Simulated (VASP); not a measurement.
# Co (Fm-3m) in VASP: a series of runs

The runs below take Co through single point, with PBEsol.

All numbers are computed with VASP 6.6.1; they aren't measurements. Logs are shortened: lines on timing, memory, paths and dates and some standing lists are left out, and cuts for length are marked.

## Step 1: The cell of the first run

The structure is cubic, space group Fm-3m (No. 225). Conventional cell: a = 3.596 Å, b = 3.596 Å, c = 3.596 Å, α = 90.00°, β = 90.00°, γ = 90.00°. Within 3.4 Å of Co (site symmetry m-3m) lie 12 Co at 2.54 Å.

This isn't the form of Co at room conditions, which is hcp.

## Step 2: Single point, PBEsol, collinear spin, ferromagnetic start

Input file INCAR:

```
SYSTEM = Co
ALGO = Normal ; EDIFF = 1E-6
ENCUT = 600 ; GGA = PS
GGA_COMPAT = .FALSE. ; ISIF = 2
ISMEAR = -1 ; ISPIN = 2
LASPH = .TRUE. ; LCHARG = .TRUE.
LELF = .TRUE. ; LMAXMIX = 4
LORBIT = 11 ; LREAL = .FALSE.
LVHAR = .TRUE. ; LWAVE = .FALSE.
MAGMOM = 3 3 ; NBANDS = 20
NELM = 200 ; PREC = Accurate
SIGMA = 0.1
```

Input file KPOINTS:

```
k-points
0
G
  12 12 6
  0 0 0
```

Input file POSCAR:

```
Co
1.0
    0.0000000000      1.7978500000      1.7978500000
    1.7978500000      0.0000000000      1.7978500000
    3.5957000000      3.5957000000      0.0000000000
Co
2
Direct
    0.0000000000      0.0000000000      0.0000000000
    0.0000000000      0.0000000000      0.5000000000
```

Potentials or basis: VASP PAW PBE potentials, release 64 (Co).

Started as:

```bash
$ cat potpaw_PBE.64/Co/POTCAR > POTCAR
$ mpirun -np 1 vasp_std > vasp.out
```

OUTCAR:

```text
SYSTEM = Co
   EDIFF = 1E-6
   ENCUT = 600
   GGA = PS
   ISIF = 2
   ISMEAR = -1
   ISPIN = 2
   LASPH = .TRUE.
   LORBIT = 11
   LREAL = .FALSE.
   NELM = 200
   PREC = Accurate

 ion  position               nearest neighbor table
   1  0.000  0.000  0.000-   2 2.54   2 2.54   2 2.54   2 2.54   2 2.54   2 2.54
   2  0.000  0.000  0.500-   1 2.54   1 2.54   1 2.54   1 2.54   1 2.54   1 2.54

  LATTYP: Found a trigonal (rhomboedric) cell.
 ALAT       =     4.4038151341
 COS(alpha) =     0.8333333333

  Lattice vectors:

 A1 = (   3.5957000000,   1.7978500000,  -1.7978500000)
 A2 = (   1.7978500000,   1.7978500000,  -3.5957000000)
 A3 = (   1.7978500000,   3.5957000000,  -1.7978500000)

Analysis of symmetry for initial positions (statically):
=====================================================================
 Subroutine PRICEL returns following result:

  LATTYP: Found a face centered cubic cell.
 ALAT       =     3.5957000000

  Lattice vectors:

 A1 = (   0.0000000000,   1.7978500000,   1.7978500000)
 A2 = (   1.7978500000,   0.0000000000,   1.7978500000)
 A3 = (   1.7978500000,   1.7978500000,   0.0000000000)

   2 primitive cells build up your supercell.

 Routine SETGRP: Setting up the symmetry group for a
 trigonal (rhombohedral) supercell.

 Subroutine GETGRP returns: Found 12 space group operations
 (whereof 12 operations were pure point group operations)
 out of a pool of 12 trial point group operations.

The static configuration has the point symmetry D_3d.

Analysis of symmetry for dynamics (positions and initial velocities):
=====================================================================
 Subroutine PRICEL returns following result:

  LATTYP: Found a face centered cubic cell.
 ALAT       =     3.5957000000

  Lattice vectors:

 A1 = (   0.0000000000,   1.7978500000,   1.7978500000)
 A2 = (   1.7978500000,   0.0000000000,   1.7978500000)
 A3 = (   1.7978500000,   1.7978500000,   0.0000000000)

   2 primitive cells build up your supercell.

 Routine SETGRP: Setting up the symmetry group for a
 trigonal (rhombohedral) supercell.

 Subroutine GETGRP returns: Found 12 space group operations
 (whereof 12 operations were pure point group operations)
 out of a pool of 12 trial point group operations.

The dynamic configuration has the point symmetry D_3d.

Analysis of structural, dynamic, and magnetic symmetry:
=====================================================================
 Subroutine PRICEL returns following result:

  LATTYP: Found a face centered cubic cell.
 ALAT       =     3.5957000000

  Lattice vectors:

 A1 = (   0.0000000000,   1.7978500000,   1.7978500000)
 A2 = (   1.7978500000,   0.0000000000,   1.7978500000)
 A3 = (   1.7978500000,   1.7978500000,   0.0000000000)

   2 primitive cells build up your supercell.

 Routine SETGRP: Setting up the symmetry group for a
 trigonal (rhombohedral) supercell.

 Subroutine GETGRP returns: Found 12 space group operations
 (whereof 12 operations were pure point group operations)
 out of a pool of 12 trial point group operations.

The overall configuration has the point symmetry D_3d.

 Subroutine INISYM returns: Found 12 space group operations
 (whereof 12 operations are pure point group operations),
 and found     2 'primitive' translations

----------------------------------------------------------------------------------------

                                     Primitive cell

  volume of cell :      11.6223

  direct lattice vectors                    reciprocal lattice vectors
     0.000000000  1.797850000  1.797850000    -0.278109965  0.278109965  0.278109965
     1.797850000  0.000000000  1.797850000     0.278109965 -0.278109965  0.278109965
     1.797850000  1.797850000  0.000000000     0.278109965  0.278109965 -0.278109965

  length of vectors
     2.542543853  2.542543853  2.542543853     0.481700589  0.481700589  0.481700589

  position of ions in fractional coordinates (direct lattice)
     0.000000000  0.000000000  0.000000000

  ion indices of the primitive-cell ions
   primitive index   ion index
                 1           1

----------------------------------------------------------------------------------------

 KPOINTS: k-points

Automatic generation of k-mesh.
 Grid dimensions read from file:
 generate k-points for:   12   12    6

 Generating k-lattice:

  Cartesian coordinates                     Fractional coordinates (reciprocal lattice)
    -0.023175830  0.023175830  0.023175830     0.083333333  0.000000000  0.000000000
     0.023175830 -0.023175830  0.023175830     0.000000000  0.083333333  0.000000000
     0.023175830  0.023175830 -0.023175830     0.000000000  0.000000000  0.166666667

  Length of vectors
     0.040141716  0.040141716  0.040141716

  Shift w.r.t. Gamma in fractional coordinates (k-lattice)
     0.000000000  0.000000000  0.000000000

 -----------------------------------------------------------------------------
|                                                                             |
|           W    W    AA    RRRRR   N    N  II  N    N   GGGG   !!!           |
|           W    W   A  A   R    R  NN   N  II  NN   N  G    G  !!!           |
|           W    W  A    A  R    R  N N  N  II  N N  N  G       !!!           |
|           W WW W  AAAAAA  RRRRR   N  N N  II  N  N N  G  GGG   !            |
|           WW  WW  A    A  R   R   N   NN  II  N   NN  G    G                |
|           W    W  A    A  R    R  N    N  II  N    N   GGGG   !!!           |
|                                                                             |
|     Your reciprocal lattice and k-lattice belong to different lattice       |
|     classes:                                                                |
|                                                                             |
|        The reciprocal lattice is rhombohedral (trigonal),                   |
|        whereas your k-lattice is body-centered cubic.                       |
|                                                                             |
|     Results are often still useful ...                                      |
|                                                                             |
 -----------------------------------------------------------------------------

 Subroutine IBZKPT returns following result:
 ===========================================

 Found     98 irreducible k-points:

 Following reciprocal coordinates:
            Coordinates               Weight
  0.000000  0.000000  0.000000      1.000000
  0.083333  0.000000  0.000000      6.000000
  0.166667  0.000000  0.000000      6.000000
  0.250000  0.000000  0.000000      6.000000
  0.333333  0.000000  0.000000      6.000000
  0.416667  0.000000  0.000000      6.000000
[... 16 lines left out ...]
  0.500000  0.166667  0.000000     12.000000
 -0.416667  0.166667  0.000000     12.000000
 [... further k-points ...]
   k-points           NKPTS =     98   k-points in BZ     NKDIM =     98   number of bands    NBANDS=     20
   number of dos      NEDOS =    301   number of ions     NIONS =      2
   total plane-waves  NPLWV =  16800
   dimension x,y,z NGX =    20 NGY =   20 NGZ =   42
   dimension x,y,z NGXF=    40 NGYF=   40 NGZF=   84
   ions per type =               2
   NGX,Y,Z   is equivalent  to a cutoff of  13.08, 13.08, 13.73 a.u.
   NGXF,Y,Z  is equivalent  to a cutoff of  26.15, 26.15, 27.46 a.u.
 SYSTEM =  Co
   PREC   = accura    normal or accurate (medium, high low for compatibility)
   ISTART =      0    job   : 0-new  1-cont  2-samecut
   ICHARG =      2    charge: 1-file 2-atom 10-const
   ISPIN  =      2    spin polarized calculation?
   LNONCOLLINEAR =      F non collinear calculations
   LSORBIT =      F    spin-orbit coupling
   LASPH  =      T    aspherical Exc in radial PAW
   ENCUT  =  600.0 eV  44.10 Ry    6.64 a.u.   5.08  5.08 10.16*2*pi/ulx,y,z
   NELM   =    200;   NELMIN=  2; NELMDL= -5     # of ELM steps
   EDIFF  = 0.1E-05   stopping-criterion for ELM
   LREAL  =      F    real-space projection
   EDIFFG = 0.1E-04   stopping-criterion for IOM
   NSW    =      0    number of steps for IOM
   IBRION =     -1    ionic relax: 0-MD 1-quasi-New 2-CG
   NFREE  =      0    steps in history (QN), initial steepest desc. (CG)
   ISIF   =      2    stress and relaxation
   ISYM   =      2    0-nonsym 1-usesym 2-fastsym
   POTIM  = 0.5000    time-step for ionic-motion
   TEBEG  =    0.0;   TEEND  =   0.0 temperature during run
   PSTRESS=    0.0 pullay stress
   NELECT =      18.0000    total number of electrons
   NUPDOWN=      -1.0000    fix difference up-down
   EMIN   =  10.00;   EMAX   =-10.00  energy-range for DOS
   EFERMI =   0.00;   METHOD = LEGACY
   ISMEAR =    -1;   SIGMA  =   0.10  broadening in eV -4-tet -1-fermi 0-gaus
   EFERMI_NEDOS =   21; number of points for ismear=-14 and -15
   IALGO  =     38    algorithm
   IMIX   =      4    mixing-type and parameters
     AMIX     =   0.40;   BMIX     =  1.00
     AMIX_MAG =   1.60;   BMIX_MAG =  1.00
  volume/ion in A,a.u.               =      11.62        78.43
  Fermi-wavevector in a.u.,A,eV,Ry     =   1.503346  2.840912 30.749827  2.260049
  Thomas-Fermi vector in A             =   2.614468
   LORBIT       =     11    0 simple, 1 ext, 2 COOP (PROOUT), +10 PAW based schemes
   GGA     = PS    functional components
   LHFCALC =     F    Hartree Fock is set to
   AEXX    =    0.0000 exact exchange contribution
   IVDW    =     0    specifies the selected vdW correction
   LEPSILON=     F    determine dielectric tensor
   LRPA    =     F    only Hartree local field effects (RPA)
 spin polarized calculation
  energy-cutoff  :      600.00
  volume of cell :       23.24
 maximum number of plane-waves:       795
   NGX = 11   NGY = 11   NGZ = 21

 number of electron      18.0000005 magnetization       3.4096469

 Free energy of the ion-electron system (eV)
  ---------------------------------------------------
  ext. energy  EPLUGINS =         0.00000000
  ---------------------------------------------------
  free energy    TOTEN  =       -15.29362894 eV

  energy without entropy =      -15.21382902  energy(sigma->0) =      -15.25372898

 E-fermi :   9.2237     XC(G=0): -13.1775

 val. band max:        9.2170238036   @ k =  -0.1667   0.2500   0.1667
 cond. band min:       9.2265532099   @ k =  -0.2500   0.3333   0.1667
 fundamental gap:      0.0095294063
 Fermi energy:         9.2236727430

 spin component 1

 k-point     1 :       0.0000    0.0000    0.0000
  band No.  band energies     occupation
      1       0.5505      1.00000
      2       4.2914      1.00000
      3       6.4771      1.00000
      4       6.4771      1.00000
      5       6.5952      1.00000
      6       6.5952      1.00000
[... 12 lines left out ...]
     19      35.4512      0.00000
     20      35.4809      0.00000
[... 507 lines left out ...]
 k-point    24 :      -0.4167    0.1667    0.0000
  band No.  band energies     occupation
      1       4.6938      1.00000
      2       4.8289      1.00000
      3       5.1736      1.00000
      4       6.0621      1.00000
      5       6.8348      1.00000
      6       6.8607      1.00000
[... 12 lines left out ...]
     19      30.8864      0.00000
     20      31.3014      0.00000

 [... further k-points ...]

 spin component 2

 k-point     1 :       0.0000    0.0000    0.0000
  band No.  band energies     occupation
      1       0.6219      1.00000
      2       5.2617      1.00000
      3       8.2172      0.99996
      4       8.2172      0.99996
      5       8.2323      0.99995
      6       8.2323      0.99995
[... 12 lines left out ...]
     19      35.6451      0.00000
     20      35.6452      0.00000
[... 507 lines left out ...]
 k-point    24 :      -0.4167    0.1667    0.0000
  band No.  band energies     occupation
      1       5.8614      1.00000
      2       5.9669      1.00000
      3       6.4962      1.00000
      4       7.5125      1.00000
      5       8.0860      0.99999
      6       8.6308      0.99734
[... 12 lines left out ...]
     19      31.0172      0.00000
     20      31.6127      0.00000

 [... further k-points ...]

------------------------ aborting loop because EDIFF is reached ----------------------------------------

  FORCE on cell =-STRESS in cart. coord.  units (eV):
  Direction    XX          YY          ZZ          XY          YZ          ZX
  --------------------------------------------------------------------------------------
  -------------------------------------------------------------------------------------
  Total       -2.9281578     -2.9281578     -2.9281578     -0.0000118      0.0000118      0.0000118
  in kB     -201.8295273   -201.8295273   -201.8295273     -0.0008105      0.0008105      0.0008105
  external PRESSURE =    -201.8295273 kB  Pullay stress =       0.0000000 kB

 VOLUME and BASIS-vectors are now :
 -----------------------------------------------------------------------------
  energy-cutoff  :      600.00
  volume of cell :       23.24
      direct lattice vectors                 reciprocal lattice vectors
     0.000000000  1.797850000  1.797850000    -0.278109965  0.278109965  0.278109965
     1.797850000  0.000000000  1.797850000     0.278109965 -0.278109965  0.278109965
     3.595700000  3.595700000  0.000000000     0.139054982  0.139054982 -0.139054982

 POSITION                                       TOTAL-FORCE (eV/Angst)
 -----------------------------------------------------------------------------------
      0.00000      0.00000      0.00000        -0.000000     -0.000000     -0.000000
      1.79785      1.79785      0.00000         0.000000      0.000000      0.000000
 -----------------------------------------------------------------------------------
    total drift:                                0.000000      0.000000     -0.000000

  FREE ENERGIE OF THE ION-ELECTRON SYSTEM (eV)
  ---------------------------------------------------
  free  energy   TOTEN  =       -15.2936289419 eV

  energy  without entropy=      -15.2138290175  energy(sigma->0) =      -15.25372898

 total charge

# of ion       s       p       d       tot
------------------------------------------
    1        0.464   0.471   7.208   8.143
    2        0.464   0.471   7.208   8.143
--------------------------------------------------
tot          0.929   0.942  14.415  16.286

 magnetization (x)

# of ion       s       p       d       tot
------------------------------------------
    1       -0.011  -0.045   1.785   1.729
    2       -0.011  -0.045   1.785   1.729
--------------------------------------------------
tot         -0.023  -0.090   3.570   3.458
```

Wall time 2.2 min (1 thread of Oxide Virtual Turin-like, shared host); peak memory 0.17 GiB.

Results:

| Quantity | Value |
| --- | --- |
| Free energy | -15.2936 eV |
| Pressure | -20.2 GPa |
| Net moment | 3.41 μB per cell |
| Site moments | Co +1.73 μB |
| Valence electrons inside the program's atomic spheres | Co 8.14 |

Levels at points of the mesh, in eV from the Fermi level:
Spin up:
```
           k point  band 9  band 10  band 11  band 12  band 13  band 14
(0.00, 0.00, 0.00)   -1.69    -0.88    -0.88    -0.30     5.51    21.00
(0.50, 0.00, 0.00)   -0.64    -0.64    -0.30     2.34     5.51     8.86
(0.00, 0.00, 0.50)   -1.55    -1.55    -1.55    -1.55    13.86    13.86
(0.50, 0.00, 0.50)   -0.82    -0.82     2.09     2.09     8.15     8.15
```
Spin down:
| k point | band 5 | band 6 | band 7 | band 8 | band 9 | band 10 |
| --- | --- | --- | --- | --- | --- | --- |
| (0.00, 0.00, 0.00) | -0.99 | -0.99 | -0.99 | -0.28 | 0.31 | 0.31 |
| (0.50, 0.00, 0.00) | -1.01 | -0.28 | 1.07 | 1.07 | 1.11 | 1.24 |
| (0.00, 0.00, 0.50) | -0.75 | -0.75 | -0.75 | -0.75 | 0.38 | 0.38 |
| (0.50, 0.00, 0.50) | -1.19 | -1.19 | -0.04 | -0.04 | 1.13 | 1.13 |

Caveat: the cell stands under tension; the PAW data sets were made with another functional, which shifts forces and pressure a little.

## Step 3: Single point, PBEsol, collinear spin

Input file INCAR:

```
ALGO = Normal
EDIFF = 1E-6
ENCUT = 600
GGA = PS
GGA_COMPAT = F
ISIF = 2
ISMEAR = -1
ISPIN = 2
ISYM = 0
LASPH = T
LCHARG = T
LELF = T
LMAXMIX = 4
LORBIT = 11
LREAL = F
LVHAR = T
LWAVE = F
MAGMOM = 0.09 0.09
NBANDS = 20
NELM = 200
PREC = Accurate
SIGMA = 0.1
```

Input file KPOINTS:

```
k-points
0
Gamma
  12 12 6
```

POSCAR is that of step 2.

Potentials or basis: VASP PAW PBE potentials, release 64 (Co).

Started as:

```bash
$ cat potpaw_PBE.64/Co/POTCAR > POTCAR
$ mpirun -np 1 vasp_std > vasp.out
```

Wall time 12 min (1 thread of Oxide Virtual Turin-like, shared host); peak memory 0.4 GiB.

It converged, with:

| Item | Value |
| --- | --- |
| Free energy | -14.8429 eV |
| Pressure | -31.3 GPa |
| Band gap on the k mesh | zero (filled and empty bands overlap) |
| Net moment | 0.00 μB per cell |
| Valence electrons inside the program's atomic spheres | Co 8.14 |

Levels at points of the mesh, in eV from the Fermi level:
Spin up:
```
           k point  band 6  band 7  band 8  band 9  band 10  band 11  band 12  band 13
(0.00, 0.00, 0.00)   -1.60   -1.60   -0.46   -0.46     0.01     0.30     0.30     6.25
(0.50, 0.00, 0.00)    0.01    0.29    0.30    0.30     0.48     0.48     2.65     6.25
(0.00, 0.50, 0.00)    0.01    0.29    0.30    0.30     0.48     0.48     2.65     6.25
(0.50, 0.50, 0.00)    0.01    0.29    0.30    0.30     0.48     0.48     2.65     6.25
(0.00, 0.00, 0.50)   -1.40   -1.39   -1.39   -0.37    -0.37    -0.36    -0.36    14.35
(0.50, 0.00, 0.50)   -1.64   -0.75   -0.74    0.35     0.36     2.83     2.83     8.71
(0.00, 0.50, 0.50)   -1.64   -0.75   -0.74    0.35     0.36     2.83     2.83     8.71
(0.50, 0.50, 0.50)   -1.64   -0.75   -0.74    0.35     0.36     2.83     2.83     8.71
```
Spin down:
```csv
k point,band 7,band 8,band 9,band 10,band 11,band 12
"(0.00, 0.00, 0.00)",-1.60,-0.46,-0.46,0.01,0.30,0.30
"(0.50, 0.00, 0.00)",0.29,0.30,0.30,0.48,0.48,2.65
"(0.00, 0.50, 0.00)",0.29,0.30,0.30,0.48,0.48,2.65
"(0.50, 0.50, 0.00)",0.29,0.30,0.30,0.48,0.48,2.65
"(0.00, 0.00, 0.50)",-1.39,-1.39,-0.37,-0.37,-0.36,-0.36
"(0.50, 0.00, 0.50)",-0.75,-0.74,0.35,0.36,2.83,2.83
"(0.00, 0.50, 0.50)",-0.75,-0.74,0.35,0.36,2.83,2.83
"(0.50, 0.50, 0.50)",-0.75,-0.74,0.35,0.36,2.83,2.83
```

Caveat: the cell stands under tension; the PAW data sets were made with another functional, which shifts forces and pressure a little.
